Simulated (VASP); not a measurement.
# ZnO in VASP: settings compared, part 2 of 2

VASP 6.6.1.

### Step 4. Single point, PBEsol

This run uses another cell than the first one, of 11.78 Å³/atom.

File INCAR:

```
PREC     = Accurate       # precision mode
ENCUT    = 520            # plane-wave cutoff, eV
EDIFF    = 1E-7           # SCF threshold, eV
ISMEAR   = -1             # smearing method
SIGMA    = 0.05           # smearing width, eV
LREAL    = F              # projectors in reciprocal space
LASPH    = T              # aspherical terms in the spheres
NELM     = 100            # most SCF steps
ALGO     = Normal         # electronic algorithm
ISIF     = 2              # what is computed and relaxed
LWAVE    = F              # write WAVECAR
LCHARG   = T              # write CHGCAR
GGA      = PS             # functional
LELF     = T              # ELF
LVHAR    = T            
NBANDS   = 26             # bands
```

File KPOINTS:

```
Automatic mesh
0
Gamma
  9 9 5
```

File POSCAR:

```
ZnO
1.0
    3.2300382529      0.0000000000      0.0000000000
   -1.6150191265      2.7972951822      0.0000000000
    0.0000000000      0.0000000000      5.2142427169
Zn O
2 2
Direct
    0.6666666667      0.3333333333      0.0000338681
    0.3333333333      0.6666666667      0.5000338681
    0.3333333333      0.6666666667      0.8789761319
    0.6666666667      0.3333333333      0.3789761319
```

Started as:

```
cat potpaw_PBE.64/Zn/POTCAR potpaw_PBE.64/O/POTCAR > POTCAR
mpirun -np 1 vasp_std > vasp.out
```

Run time: 15 s. Hardware: 1 thread of Intel Xeon 6975P-C (Granite Rapids), shared host; peak memory 0.17 GiB.

Results (log left out):

```
Free energy            : -19.4103 eV
Pressure               : 1.0 GPa
Band gap on the k mesh : 0.69 eV
```

Levels at points of the mesh, in eV from the valence-band top:
```csv
k point,band 16,band 17,band 18,band 19,band 20,band 21
"(0.00, 0.00, 0.00)",-0.09,0.00,0.00,0.69,5.16,8.10
```

Caveat: the PAW data sets were made with another functional, which shifts forces and pressure a little.

### Step 5. Relaxation of cell and atoms, PBEsol

File INCAR:

```
PREC = Accurate ; ENCUT = 600
EDIFF = 1E-6 ; ISMEAR = -1
SIGMA = 0.05 ; LREAL = False
LASPH = True ; NELM = 80
ALGO = Normal ; ISIF = 3
LWAVE = False ; LCHARG = False
GGA = PS ; IBRION = 2
NSW = 60 ; EDIFFG = -0.01
```

File KPOINTS:

```
regular mesh
0
Gamma
  9 9 5
```

File POSCAR:

```
ZnO
1.0
    3.2493080000      0.0000000000      0.0000000000
   -1.6246540000      2.8139832727      0.0000000000
    0.0000000000      0.0000000000      5.2057090000
Zn O
2 2
Direct
    0.6666666667      0.3333333333      0.0000000000
    0.3333333333      0.6666666667      0.5000000000
    0.3333333333      0.6666666667      0.8790100000
    0.6666666667      0.3333333333      0.3790100000
```

Potentials or basis: VASP PAW PBE potentials, release 64 (Zn, O).

Started as:

```
cat potpaw_PBE.64/Zn/POTCAR potpaw_PBE.64/O/POTCAR > POTCAR
mpirun -np 1 vasp_std > vasp.out
```

OUTCAR:

```text
PREC = Accurate
   ENCUT = 600
   EDIFF = 1E-6
   ISMEAR = -1
   LREAL = False
   LASPH = True
   NELM = 80
   ISIF = 3
   GGA = PS
   IBRION = 2
   NSW = 60
   EDIFFG = -0.01

 ion  position               nearest neighbor table
   1  0.667  0.333  0.000-   4 1.97   3 1.98   3 1.98   3 1.98
   2  0.333  0.667  0.500-   3 1.97   4 1.98   4 1.98   4 1.98
   3  0.333  0.667  0.879-   2 1.97   1 1.98   1 1.98   1 1.98
   4  0.667  0.333  0.379-   1 1.97   2 1.98   2 1.98   2 1.98

  LATTYP: Found a hexagonal cell.
 ALAT       =     3.2493080000
 C/A-ratio  =     1.6020977390

  Lattice vectors:

 A1 = (   3.2493080000,   0.0000000000,   0.0000000000)
 A2 = (  -1.6246540000,   2.8139832727,   0.0000000000)
 A3 = (   0.0000000000,   0.0000000000,   5.2057090000)

Analysis of symmetry for initial positions (statically):
=====================================================================
 Subroutine PRICEL returns:
 Original cell was already a primitive cell.

 Routine SETGRP: Setting up the symmetry group for a
 hexagonal supercell.

 Subroutine GETGRP returns: Found 12 space group operations
[... 178 lines left out ...]
  --------------------------------------------------------------------------------------
  -------------------------------------------------------------------------------------
  Total       -0.3667715     -0.3667715      0.1428244      0.0000000      0.0000000      0.0000000
  in kB      -12.3456471    -12.3456471      4.8075161      0.0000000      0.0000000      0.0000000
  external PRESSURE =      -6.6279260 kB  Pullay stress =       0.0000000 kB
[... 253 lines left out ...]
--------------------------------------- Ionic step        8  -------------------------------------------

 number of electron      36.0000009 magnetization

 Free energy of the ion-electron system (eV)
  ---------------------------------------------------
  ext. energy  EPLUGINS =         0.00000000
  ---------------------------------------------------
  free energy    TOTEN  =       -19.41561988 eV

  energy without entropy =      -19.41561015  energy(sigma->0) =      -19.41561501

 E-fermi :   1.4785     XC(G=0): -11.2129

 val. band max:        1.0976108037   @ k =   0.0000   0.0000   0.0000
 cond. band min:       1.7815961115   @ k =   0.0000   0.0000   0.0000
 fundamental gap:      0.6839853078
 Fermi energy:         1.4784860134

 k-point     1 :       0.0000    0.0000    0.0000
  band No.  band energies     occupation
      1     -16.9893      2.00000
      2     -16.2414      2.00000
      3      -4.6687      2.00000
      4      -4.6444      2.00000
      5      -4.6444      2.00000
      6      -4.6002      2.00000
[... 589 lines left out ...]
     21       8.7970      0.00000
     22       9.0948      0.00000

 [... further k-points ...]

------------------------ aborting loop because EDIFF is reached ----------------------------------------

  FORCE on cell =-STRESS in cart. coord.  units (eV):
  Direction    XX          YY          ZZ          XY          YZ          ZX
  --------------------------------------------------------------------------------------
  -------------------------------------------------------------------------------------
  Total        0.0071220      0.0071220      0.0225809      0.0000000      0.0000000      0.0000000
  in kB        0.2409434      0.2409434      0.7639297      0.0000000      0.0000000      0.0000000
  external PRESSURE =       0.4152722 kB  Pullay stress =       0.0000000 kB
[... 19 lines left out ...]
  FREE ENERGIE OF THE ION-ELECTRON SYSTEM (eV)
  ---------------------------------------------------
  free  energy   TOTEN  =       -19.4156198804 eV

  energy  without entropy=      -19.4156101477  energy(sigma->0) =      -19.41561501

 reached required accuracy - stopping structural energy minimisation
```

It took 81 s on 1 thread of Intel Xeon 6975P-C (Granite Rapids), shared host; peak memory 0.19 GiB.

What came out:

```yaml
Free_energy: -19.4156 eV
Relaxed_volume: 11.84 Å³/atom
Relaxed_cell: a = 3.236 Å, b = 3.236 Å, c = 5.222 Å, α = 90.00°, β = 90.00°, γ = 120.00°
Space_group_after_relaxing_to_0.1_Å: P6_3mc (No. 186)
Energy_gained_by_relaxing: 0.4 meV/atom
Ionic_steps: 8
Pressure_after_relaxing: 0.0 GPa
Band_gap_on_the_k_mesh: 0.68 eV
```

Step by step:
```
step  energy change (eV)  largest force (eV/Å)  pressure (GPa)  volume (Å³)
   1              0.0000                0.0651           -0.66        47.60
   2             -0.0014                0.0326            0.43        47.26
   3             -0.0016                0.0060            0.06        47.35
   4             -0.0016                0.0081            0.18        47.34
   5             -0.0017                0.0182           -0.09        47.40
   6             -0.0017                0.0143           -0.05        47.38
   7             -0.0017                0.0104            0.00        47.37
   8             -0.0017                0.0004            0.04        47.36
```

Final structure:
```
CELL_PARAMETERS angstrom
3.23614 0.00000 0.00000
-1.61807 2.80258 0.00000
0.00000 0.00000 5.22172
ATOMIC_POSITIONS crystal
Zn 0.66667 0.33333 0.99998
Zn 0.33333 0.66667 0.49998
O 0.33333 0.66667 0.87903
O 0.66667 0.33333 0.37903
```

Levels at points of the mesh, in eV from the valence-band top:
```csv
k point,band 16,band 17,band 18,band 19,band 20,band 21
"(0.00, 0.00, 0.00)",-0.09,0.00,0.00,0.68,5.14,8.09
```

Caveat: the PAW data sets were made with another functional, which shifts forces and pressure a little.

### Step 6. Relaxation of cell and atoms, PBEsol, target pressure 2 GPa, at which the enthalpy is minimised

File INCAR:

```
SYSTEM = ZnO
PREC = Accurate
ENCUT = 600
EDIFF = 1E-7
ISMEAR = -1
SIGMA = 0.05
LREAL = .False.
LASPH = .True.
NELM = 100
ALGO = Normal
ISIF = 3
LWAVE = .False.
LCHARG = .False.
GGA = PS
IBRION = 2
NSW = 60
EDIFFG = -0.01
PSTRESS = 20.0
```

File KPOINTS:

```
regular mesh
0
Gamma
  9 9 5
  0 0 0
```

POSCAR is that of step 5.

Potentials or basis: VASP PAW PBE potentials, release 64 (Zn, O).

Started as:

```
cat potpaw_PBE.64/Zn/POTCAR potpaw_PBE.64/O/POTCAR > POTCAR
mpirun -np 1 vasp_std > vasp.out
```

It took 1.8 min on 1 thread of Intel Xeon 6975P-C (Granite Rapids), shared host; peak memory 0.19 GiB.

It converged, with:

```
Free energy                                                : -19.4113 eV
Relaxed volume                                             : 11.68 Å³/atom
Relaxed cell                                               : a = 3.222 Å, b = 3.222 Å, c = 5.197 Å, α = 90.00°, β = 90.00°, γ = 120.00°
Space group after relaxing (to 0.1 Å)                      : P6_3mc (No. 186)
Energy change on relaxing (the run minimises the enthalpy) : +0.6 meV/atom
Ionic steps                                                : 10
Pressure after relaxing                                    : 2.1 GPa
Largest force after relaxing                               : 0.009 eV/Å
Band gap on the k mesh                                     : 0.70 eV
```

Forces in eV/Å, atoms in the order of the input:
```
Zn   0.000  0.000  0.009
Zn   0.000  0.000  0.009
O    0.000  0.000 -0.009
O    0.000  0.000 -0.009
```

Step by step:
```
step  energy change (eV)  largest force (eV/Å)  pressure (GPa)  volume (Å³)
   1              0.0000                0.0651           -0.64        47.60
   2              0.0109                0.0350            3.65        46.26
   3              0.0026                0.0025            2.09        46.72
   4              0.0024                0.0038            2.03        46.74
   5              0.0020                0.0120            1.93        46.76
   6              0.0020                0.0125            1.94        46.76
   7              0.0022                0.0112            2.02        46.74
   8              0.0024                0.0101            2.06        46.73
   9              0.0028                0.0081            2.17        46.70
  10              0.0026                0.0090            2.10        46.71
```

Final structure:
```cif
data_structure
_symmetry_space_group_name_H-M 'P 1'
_symmetry_Int_Tables_number 1
_cell_length_a 3.2216
_cell_length_b 3.2216
_cell_length_c 5.1969
_cell_angle_alpha 90.000
_cell_angle_beta 90.000
_cell_angle_gamma 120.000
_cell_volume 46.71
loop_
_atom_site_label
_atom_site_type_symbol
_atom_site_fract_x
_atom_site_fract_y
_atom_site_fract_z
_atom_site_occupancy
Zn1 Zn 0.66667 0.33333 0.99983 1
Zn2 Zn 0.33333 0.66667 0.49983 1
O1 O 0.33333 0.66667 0.87918 1
O2 O 0.66667 0.33333 0.37918 1
```

Levels at points of the mesh, in eV from the valence-band top:
```tsv
k point	band 15	band 16	band 17	band 18	band 19	band 20	band 21	band 22
(0.00, 0.00, 0.00)	-0.82	-0.10	0.00	0.00	0.70	5.18	8.13	12.87
```

Caveat: the cell is relaxed towards a set pressure, so the run minimises the enthalpy, not the energy; the PAW data sets were made with another functional, which shifts forces and pressure a little.

### Step 7. The runs side by side

```csv
task,level,cell,k mesh,cutoff (eV),smearing,dipole correction,gap on the mesh (eV),pressure (GPa),largest force (eV/Å)
relaxation of cell and atoms,PBEsol,"relaxed to 30 GPa from a = 3.249, b = 3.249, c = 5.206 Å, angles 90.0, 90.0, 120.0°, 4 atoms, atomic positions A",9 × 9 × 5,600,fermi-dirac 0.05 eV,no,0.89,30.0,-
single point,PBE,"a = 3.249, b = 3.249, c = 5.206 Å, angles 90.0, 90.0, 120.0°, 4 atoms, atomic positions B",8 × 8 × 5,520,gaussian 0.02 eV,-,0.79,6.0,0.37
single point,PBEsol,"a = 3.230, b = 3.230, c = 5.214 Å, angles 90.0, 90.0, 120.0°, 4 atoms, atomic positions A",9 × 9 × 5,520,fermi-dirac 0.05 eV,no,0.69,1.0,-
relaxation of cell and atoms,PBEsol,"relaxed from a = 3.249, b = 3.249, c = 5.206 Å, angles 90.0, 90.0, 120.0°, 4 atoms, atomic positions A",9 × 9 × 5,600,fermi-dirac 0.05 eV,no,0.68,0.0,-
relaxation of cell and atoms,PBEsol,"relaxed to 2 GPa from a = 3.249, b = 3.249, c = 5.206 Å, angles 90.0, 90.0, 120.0°, 4 atoms, atomic positions A",9 × 9 × 5,600,fermi-dirac 0.05 eV,no,0.70,2.1,0.01
```

Alike in all rows: potentials or basis VASP PAW PBE potentials, release 64 (Zn, O); no spin polarisation.

Caveats: the PAW data sets were made with another functional, which shifts forces and pressure a little (at least some runs); the cell is relaxed towards a set pressure, so the run minimises the enthalpy, not the energy (at least some runs); the cell stands under pressure (at least some runs).

Total energies depend on the potentials used, so only differences within one code and one set of settings carry meaning.
